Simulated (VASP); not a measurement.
# HfO2 (Fm-3m) in VASP: a series of runs

HfO2 is run at these levels: PBE; tasks: single point, relaxation of cell and atoms.

Everything below comes from runs of VASP 6.6.1. Logs are shortened: lines on timing, memory, paths and dates and some standing lists are left out, and cuts for length are marked.

### 1 The cell of the first run

The structure is cubic, space group Fm-3m (No. 225). Conventional cell: a = 5.095 Å, b = 5.095 Å, c = 5.095 Å, α = 90.00°, β = 90.00°, γ = 90.00°. Within 2.9 Å of Hf (site symmetry m-3m) lie 8 O at 2.21 Å. O (site symmetry -43m) has 4 Hf at 2.21 Å and 6 O at 2.55 Å within 2.9 Å.

### 2 Single point, PBE

Contents of INCAR:

```
PREC = Accurate
ENCUT = 600
EDIFF = 1E-6
ISMEAR = 0
SIGMA = 0.1
LREAL = False
LASPH = True
NELM = 120
ALGO = Normal
ISIF = 2
LWAVE = False
LCHARG = False
GGA = PE
NBANDS = 18
GGA_COMPAT = False
```

Contents of KPOINTS:

```
Automatic mesh
0
Gamma
  8 8 8
```

Contents of POSCAR:

```
HfO2
1.0
    0.0000000000      2.5476040198      2.5476040198
    2.5476040198      0.0000000000      2.5476040198
    2.5476040198      2.5476040198      0.0000000000
Hf O
1 2
Direct
    0.0000000000      0.0000000000      0.0000000000
    0.2500000000      0.2500000000      0.2500000000
    0.7500000000      0.7500000000      0.7500000000
```

Potentials or basis: VASP PAW PBE potentials, release 64 (Hf_pv, O).

Run with:

```console
$ cat potpaw_PBE.64/Hf_pv/POTCAR potpaw_PBE.64/O/POTCAR > POTCAR
$ mpirun -np 1 vasp_std > vasp.out
```

OUTCAR:

```text
PREC = Accurate
   ENCUT = 600
   EDIFF = 1E-6
   ISMEAR = 0
   LREAL = False
   LASPH = True
   NELM = 120
   ISIF = 2
   GGA = PE

 ion  position               nearest neighbor table
   1  0.000  0.000  0.000-   2 2.21   3 2.21   3 2.21   3 2.21   3 2.21   2 2.21   2 2.21   2 2.21

   2  0.250  0.250  0.250-   1 2.21   1 2.21   1 2.21   1 2.21
   3  0.750  0.750  0.750-   1 2.21   1 2.21   1 2.21   1 2.21

  LATTYP: Found a face centered cubic cell.
 ALAT       =     5.0952080396

  Lattice vectors:

 A1 = (   0.0000000000,   2.5476040198,   2.5476040198)
 A2 = (   2.5476040198,   0.0000000000,   2.5476040198)
 A3 = (   2.5476040198,   2.5476040198,   0.0000000000)

Analysis of symmetry for initial positions (statically):
=====================================================================
 Subroutine PRICEL returns:
 Original cell was already a primitive cell.

 Routine SETGRP: Setting up the symmetry group for a
 face centered cubic supercell.

 Subroutine GETGRP returns: Found 48 space group operations
 (whereof 48 operations were pure point group operations)
 out of a pool of 48 trial point group operations.

The static configuration has the point symmetry O_h .

Analysis of symmetry for dynamics (positions and initial velocities):
=====================================================================
 Subroutine PRICEL returns:
 Original cell was already a primitive cell.

 Routine SETGRP: Setting up the symmetry group for a
 face centered cubic supercell.

 Subroutine GETGRP returns: Found 48 space group operations
 (whereof 48 operations were pure point group operations)
 out of a pool of 48 trial point group operations.

The dynamic configuration has the point symmetry O_h .

 Subroutine INISYM returns: Found 48 space group operations
 (whereof 48 operations are pure point group operations),
 and found     1 'primitive' translations

----------------------------------------------------------------------------------------

                                     Primitive cell

  volume of cell :      33.0694

  direct lattice vectors                    reciprocal lattice vectors
     0.000000000  2.547604020  2.547604020    -0.196262840  0.196262840  0.196262840
     2.547604020  0.000000000  2.547604020     0.196262840 -0.196262840  0.196262840
     2.547604020  2.547604020  0.000000000     0.196262840  0.196262840 -0.196262840

  length of vectors
     3.602856156  3.602856156  3.602856156     0.339937210  0.339937210  0.339937210

[... 83 lines left out ...]
   LREAL  =      F    real-space projection
   EDIFFG = 0.1E-04   stopping-criterion for IOM
   NSW    =      0    number of steps for IOM
   IBRION =     -1    ionic relax: 0-MD 1-quasi-New 2-CG
   NFREE  =      0    steps in history (QN), initial steepest desc. (CG)
   ISIF   =      2    stress and relaxation
   ISYM   =      2    0-nonsym 1-usesym 2-fastsym
   POTIM  = 0.5000    time-step for ionic-motion
   TEBEG  =    0.0;   TEEND  =   0.0 temperature during run
   PSTRESS=    0.0 pullay stress
   NELECT =      22.0000    total number of electrons
   NUPDOWN=      -1.0000    fix difference up-down
   EMIN   =  10.00;   EMAX   =-10.00  energy-range for DOS
   EFERMI =   0.00;   METHOD = LEGACY
   ISMEAR =     0;   SIGMA  =   0.10  broadening in eV -4-tet -1-fermi 0-gaus
   EFERMI_NEDOS =   21; number of points for ismear=-14 and -15
   IALGO  =     38    algorithm
   IMIX   =      4    mixing-type and parameters
     AMIX     =   0.40;   BMIX     =  1.00
     AMIX_MAG =   1.60;   BMIX_MAG =  1.00
  volume/ion in A,a.u.               =      11.02        74.39
  Fermi-wavevector in a.u.,A,eV,Ry     =   1.429137  2.700677 27.788974  2.042432
  Thomas-Fermi vector in A             =   2.549123
   LORBIT       =      0    0 simple, 1 ext, 2 COOP (PROOUT), +10 PAW based schemes
   GGA     = PE    functional components
   LHFCALC =     F    Hartree Fock is set to
   AEXX    =    0.0000 exact exchange contribution
   IVDW    =     0    specifies the selected vdW correction
   LEPSILON=     F    determine dielectric tensor
   LRPA    =     F    only Hartree local field effects (RPA)
 non-spin polarized calculation
 Gauss-broadening in eV      SIGMA  =   0.10
  energy-cutoff  :      600.00
  volume of cell :       33.07
 maximum number of plane-waves:      1124
 NGX is ok and might be reduce to    30
   NGX = 15   NGY = 15   NGZ = 15

 number of electron      21.9999994 magnetization

 Free energy of the ion-electron system (eV)
  ---------------------------------------------------
  ext. energy  EPLUGINS =         0.00000000
  ---------------------------------------------------
  free energy    TOTEN  =       -30.24963596 eV

  energy without entropy =      -30.24963596  energy(sigma->0) =      -30.24963596

 E-fermi :   4.5617     XC(G=0): -11.7589

 val. band max:        4.1503321899   @ k =   0.5000   0.5000   0.0000
 cond. band min:       7.9129381334   @ k =   0.5000   0.5000   0.0000
 fundamental gap:      3.7626059436
 Fermi energy:         4.5616718073

 k-point     1 :       0.0000    0.0000    0.0000
  band No.  band energies     occupation
      1     -25.6048      2.00000
      2     -25.6048      2.00000
      3     -25.6048      2.00000
      4     -14.4884      2.00000
      5     -11.5307      2.00000
      6      -1.1010      2.00000
[... 481 lines left out ...]
      5     -12.4144      2.00000
      6      -0.6027      2.00000
[... 10 lines left out ...]
     17      15.0465      0.00000
     18      17.0008      0.00000

 [... further k-points ...]

------------------------ aborting loop because EDIFF is reached ----------------------------------------

  FORCE on cell =-STRESS in cart. coord.  units (eV):
  Direction    XX          YY          ZZ          XY          YZ          ZX
  --------------------------------------------------------------------------------------
  -------------------------------------------------------------------------------------
  Total       -0.7289350     -0.7289350     -0.7289350      0.0000000     -0.0000000      0.0000000
  in kB      -35.3161704    -35.3161704    -35.3161704      0.0000000     -0.0000000      0.0000000
  external PRESSURE =     -35.3161704 kB  Pullay stress =       0.0000000 kB

 VOLUME and BASIS-vectors are now :
 -----------------------------------------------------------------------------
  energy-cutoff  :      600.00
  volume of cell :       33.07
      direct lattice vectors                 reciprocal lattice vectors
     0.000000000  2.547604020  2.547604020    -0.196262840  0.196262840  0.196262840
     2.547604020  0.000000000  2.547604020     0.196262840 -0.196262840  0.196262840
     2.547604020  2.547604020  0.000000000     0.196262840  0.196262840 -0.196262840

 POSITION                                       TOTAL-FORCE (eV/Angst)
 -----------------------------------------------------------------------------------
      0.00000      0.00000      0.00000         0.000000     -0.000000     -0.000000
      1.27380      1.27380      1.27380         0.000000      0.000000      0.000000
      3.82141      3.82141      3.82141        -0.000000     -0.000000     -0.000000
 -----------------------------------------------------------------------------------
    total drift:                                0.000000     -0.000000      0.000000

  FREE ENERGIE OF THE ION-ELECTRON SYSTEM (eV)
  ---------------------------------------------------
  free  energy   TOTEN  =       -30.2496359577 eV

  energy  without entropy=      -30.2496359577  energy(sigma->0) =      -30.24963596
```

Wall time 10 s (1 thread of Intel Xeon 6975P-C (Granite Rapids), shared host); peak memory 0.17 GiB.

Results:

- Free energy: -30.2496 eV
- Pressure: -3.5 GPa
- Band gap on the k mesh: 3.76 eV

Levels at points of the mesh, in eV from the valence-band top:
```csv
k point,band 8,band 9,band 10,band 11,band 12,band 13,band 14,band 15
"(0.00, 0.00, 0.00)",-5.25,-0.60,-0.60,-0.60,3.85,3.85,5.72,10.24
"(0.50, 0.00, 0.00)",-3.02,-2.69,-1.81,-1.81,4.55,4.55,6.85,9.02
"(0.50, 0.50, 0.00)",-3.43,-1.50,-1.50,0.00,3.76,5.43,6.50,8.03
```

Caveat: the cell stands under tension; spin-orbit coupling is left out, which moves the levels of the heavy elements. A k mesh can miss the band edges.

### 3 Single point, PBE

Contents of INCAR:

```
  ALGO = Normal
  EDIFF = 1E-6
  ENCUT = 600
  GGA = PE
  GGA_COMPAT = F
  ISIF = 2
  ISMEAR = 0
  LASPH = T
  LCHARG = F
  LREAL = F
  LWAVE = F
  NBANDS = 18
  NELM = 120
  PREC = Accurate
  SIGMA = 0.02
```

Contents of KPOINTS:

```
k-points
0
Gamma
  8 8 8
```

Contents of POSCAR:

```
HfO2
1.0
    0.0000000000      2.5487474435      2.5487474435
    2.5487474435      0.0000000000      2.5487474435
    2.5487474435      2.5487474435      0.0000000000
Hf O
1 2
Direct
    0.0000000000      0.0000000000      0.0000000000
    0.2500000000      0.2500000000      0.2500000000
    0.7500000000      0.7500000000      0.7500000000
```

Potentials or basis: VASP PAW PBE potentials, release 64 (Hf_pv, O).

Run with:

```console
$ cat potpaw_PBE.64/Hf_pv/POTCAR potpaw_PBE.64/O/POTCAR > POTCAR
$ mpirun -np 1 vasp_std > vasp.out
```

OUTCAR:

```text
EDIFF = 1E-6
   ENCUT = 600
   GGA = PE
   ISIF = 2
   ISMEAR = 0
   LASPH = T
   LREAL = F
   NELM = 120
   PREC = Accurate

 ion  position               nearest neighbor table
   1  0.000  0.000  0.000-   3 2.21   3 2.21   3 2.21   2 2.21   3 2.21   2 2.21   2 2.21   2 2.21

   2  0.250  0.250  0.250-   1 2.21   1 2.21   1 2.21   1 2.21
   3  0.750  0.750  0.750-   1 2.21   1 2.21   1 2.21   1 2.21

  LATTYP: Found a face centered cubic cell.
 ALAT       =     5.0974948870

  Lattice vectors:

 A1 = (   0.0000000000,   2.5487474435,   2.5487474435)
 A2 = (   2.5487474435,   0.0000000000,   2.5487474435)
 A3 = (   2.5487474435,   2.5487474435,   0.0000000000)

Analysis of symmetry for initial positions (statically):
=====================================================================
 Subroutine PRICEL returns:
 Original cell was already a primitive cell.

 Routine SETGRP: Setting up the symmetry group for a
 face centered cubic supercell.

[... 165 lines left out ...]
  free energy    TOTEN  =       -30.24872336 eV

  energy without entropy =      -30.24872336  energy(sigma->0) =      -30.24872336

 E-fermi :   4.2540     XC(G=0): -11.7518

 val. band max:        4.1389688843   @ k =   0.5000   0.5000   0.0000
 cond. band min:       7.8978917687   @ k =   0.5000   0.5000   0.0000
 fundamental gap:      3.7589228843
 Fermi energy:         4.2540312569

 k-point     1 :       0.0000    0.0000    0.0000
  band No.  band energies     occupation
      1     -25.6225      2.00000
      2     -25.6225      2.00000
      3     -25.6225      2.00000
      4     -14.4915      2.00000
      5     -11.5404      2.00000
      6      -1.1042      2.00000
[... 481 lines left out ...]
      5     -12.4235      2.00000
      6      -0.6076      2.00000
[... 10 lines left out ...]
     17      15.0266      0.00000
     18      16.9699      0.00000

 [... further k-points ...]

------------------------ aborting loop because EDIFF is reached ----------------------------------------

  FORCE on cell =-STRESS in cart. coord.  units (eV):
  Direction    XX          YY          ZZ          XY          YZ          ZX
  --------------------------------------------------------------------------------------
  -------------------------------------------------------------------------------------
  Total       -0.7960518     -0.7960518     -0.7960518      0.0000000      0.0000000     -0.0000000
  in kB      -38.5160278    -38.5160278    -38.5160278      0.0000000      0.0000000     -0.0000000
  external PRESSURE =     -38.5160278 kB  Pullay stress =       0.0000000 kB

 VOLUME and BASIS-vectors are now :
 -----------------------------------------------------------------------------
  energy-cutoff  :      600.00
  volume of cell :       33.11
      direct lattice vectors                 reciprocal lattice vectors
     0.000000000  2.548747443  2.548747443    -0.196174792  0.196174792  0.196174792
     2.548747443  0.000000000  2.548747443     0.196174792 -0.196174792  0.196174792
     2.548747443  2.548747443  0.000000000     0.196174792  0.196174792 -0.196174792

 POSITION                                       TOTAL-FORCE (eV/Angst)
 -----------------------------------------------------------------------------------
      0.00000      0.00000      0.00000        -0.000000     -0.000000     -0.000000
      1.27437      1.27437      1.27437         0.000000      0.000000      0.000000
      3.82312      3.82312      3.82312         0.000000      0.000000      0.000000
 -----------------------------------------------------------------------------------
    total drift:                                0.000000     -0.000000      0.000000

  FREE ENERGIE OF THE ION-ELECTRON SYSTEM (eV)
  ---------------------------------------------------
  free  energy   TOTEN  =       -30.2487233570 eV

  energy  without entropy=      -30.2487233570  energy(sigma->0) =      -30.24872336
```

OSZICAR:

```text
N       E                     dE             d eps       ncg     rms          rms(c)
DAV:   1     0.101488565056E+03    0.10149E+03   -0.13760E+04  1044   0.135E+03
DAV:   2    -0.315013054046E+02   -0.13299E+03   -0.12745E+03  1314   0.305E+02
DAV:   3    -0.360262987882E+02   -0.45250E+01   -0.45104E+01  1224   0.490E+01
DAV:   4    -0.360537852925E+02   -0.27487E-01   -0.27479E-01  1298   0.423E+00
DAV:   5    -0.360539419051E+02   -0.15661E-03   -0.15661E-03  1196   0.306E-01    0.463E+01
DAV:   6    -0.303912677066E+02    0.56627E+01   -0.20480E+01  1064   0.323E+01    0.405E+01
DAV:   7    -0.302894967818E+02    0.10177E+00   -0.68827E-01  1188   0.682E+00    0.287E+01
DAV:   8    -0.302737541534E+02    0.15743E-01   -0.32707E-01  1128   0.521E+00    0.100E+01
DAV:   9    -0.302484102947E+02    0.25344E-01   -0.74643E-02  1094   0.233E+00    0.271E+00
DAV:  10    -0.302486726424E+02   -0.26235E-03   -0.34766E-03  1172   0.450E-01    0.162E-01
DAV:  11    -0.302487085488E+02   -0.35906E-04   -0.18691E-04  1176   0.117E-01    0.221E-01
DAV:  12    -0.302487223915E+02   -0.13843E-04   -0.40168E-05  1142   0.425E-02    0.142E-02
DAV:  13    -0.302487233570E+02   -0.96554E-06   -0.14119E-06  1122   0.895E-03
   1 F= -.30248723E+02 E0= -.30248723E+02  d E =-.279168E-18
```

It took 10 s on 1 thread of Intel Xeon 6975P-C (Granite Rapids), shared host; peak memory 0.18 GiB.

Results:

```
Free energy            : -30.2487 eV
Pressure               : -3.9 GPa
Band gap on the k mesh : 3.76 eV
```

Caveat: the cell stands under tension; spin-orbit coupling is left out, which moves the levels of the heavy elements.

### 4 Relaxation of cell and atoms, PBE

Contents of INCAR:

```
SYSTEM = HfO2
PREC = Accurate ; ENCUT = 600
EDIFF = 1E-7 ; ISMEAR = 0
SIGMA = 0.02 ; LREAL = .FALSE.
LASPH = .TRUE. ; NELM = 120
ALGO = Normal ; ISIF = 3
LWAVE = .FALSE. ; LCHARG = .FALSE.
GGA = PE ; IBRION = 2
NSW = 100 ; EDIFFG = -0.002
GGA_COMPAT = .FALSE. ; NELMIN = 4
```

Contents of KPOINTS:

```
Automatic mesh
0
G
  8 8 8
  0 0 0
```

Contents of POSCAR:

```
HfO2
1.0
    0.0000000000      2.5476040198      2.5476040198
    2.5476040198      0.0000000000      2.5476040198
    2.5476040198      2.5476040198      0.0000000000
Hf O
1 2
Direct
    0.0000000000      0.0000000000      0.0000000000
    0.2500000000      0.2500000000      0.2500000000
    0.7500000000      0.7500000000      0.7500000000
```

Run with:

```console
$ cat potpaw_PBE.64/Hf_pv/POTCAR potpaw_PBE.64/O/POTCAR > POTCAR
$ mpirun -np 1 vasp_std > vasp.out
```

Wall time 25 s (1 thread of Intel Xeon 6975P-C (Granite Rapids), shared host); peak memory 0.18 GiB.

Results (log left out):

```
Free energy                           : -30.2550 eV
Relaxed volume                        : 10.86 Å³/atom
Relaxed cell                          : a = 3.586 Å, b = 3.586 Å, c = 3.586 Å, α = 60.00°, β = 60.00°, γ = 60.00°
Space group after relaxing (to 0.1 Å) : Fm-3m (No. 225)
Energy gained by relaxing             : 1.8 meV/atom
Ionic steps                           : 3
Pressure after relaxing               : 0.0 GPa
Band gap on the k mesh                : 3.80 eV
```

Step by step:
| step | energy change (eV) | largest force (eV/Å) | pressure (GPa) | volume (Å³) |
| --- | --- | --- | --- | --- |
| 1 | 0.0000 | 0.0000 | -3.54 | 33.07 |
| 2 | 0.0061 | 0.0000 | 5.52 | 31.92 |
| 3 | -0.0053 | 0.0000 | -0.01 | 32.59 |

Final structure:
```cif
data_structure
_symmetry_space_group_name_H-M 'P 1'
_symmetry_Int_Tables_number 1
_cell_length_a 3.5855
_cell_length_b 3.5855
_cell_length_c 3.5855
_cell_angle_alpha 60.000
_cell_angle_beta 60.000
_cell_angle_gamma 60.000
_cell_volume 32.59
loop_
_atom_site_label
_atom_site_type_symbol
_atom_site_fract_x
_atom_site_fract_y
_atom_site_fract_z
_atom_site_occupancy
Hf1 Hf 0.00000 0.00000 0.00000 1
O1 O 0.25000 0.25000 0.25000 1
O2 O 0.75000 0.75000 0.75000 1
```

Levels at points of the mesh, in eV from the valence-band top:
```tsv
k point	band 8	band 9	band 10	band 11	band 12	band 13	band 14	band 15
(0.00, 0.00, 0.00)	-5.34	-0.61	-0.61	-0.61	3.88	3.88	5.84	10.42
(0.50, 0.00, 0.00)	-3.04	-2.73	-1.83	-1.83	4.61	4.61	6.98	9.07
(0.50, 0.50, 0.00)	-3.46	-1.53	-1.53	0.00	3.80	5.50	6.63	8.16
```

Caveat: spin-orbit coupling is left out, which moves the levels of the heavy elements. A k mesh can miss the band edges.

### 5 Overview

```tsv
task	cell	smearing	gap on the mesh (eV)	pressure (GPa)
single point	a = 3.603 Å, angles 60.0°, 3 atoms	gaussian 0.1 eV	3.76	-3.5
single point	a = 3.604 Å, angles 60.0°, 3 atoms	gaussian 0.02 eV	3.76	-3.9
relaxation of cell and atoms	relaxed from a = 3.603 Å, angles 60.0°, 3 atoms	gaussian 0.02 eV	3.80	0.0
```

Alike in all rows: level PBE; potentials or basis VASP PAW PBE potentials, release 64 (Hf_pv, O); no spin polarisation; k mesh 8 × 8 × 8; cutoff (eV) 600.

Caveats: spin-orbit coupling is left out, which moves the levels of the heavy elements; the cell stands under tension (at least some runs).

Total energies depend on the potentials used, so only differences within one code and one set of settings carry meaning.
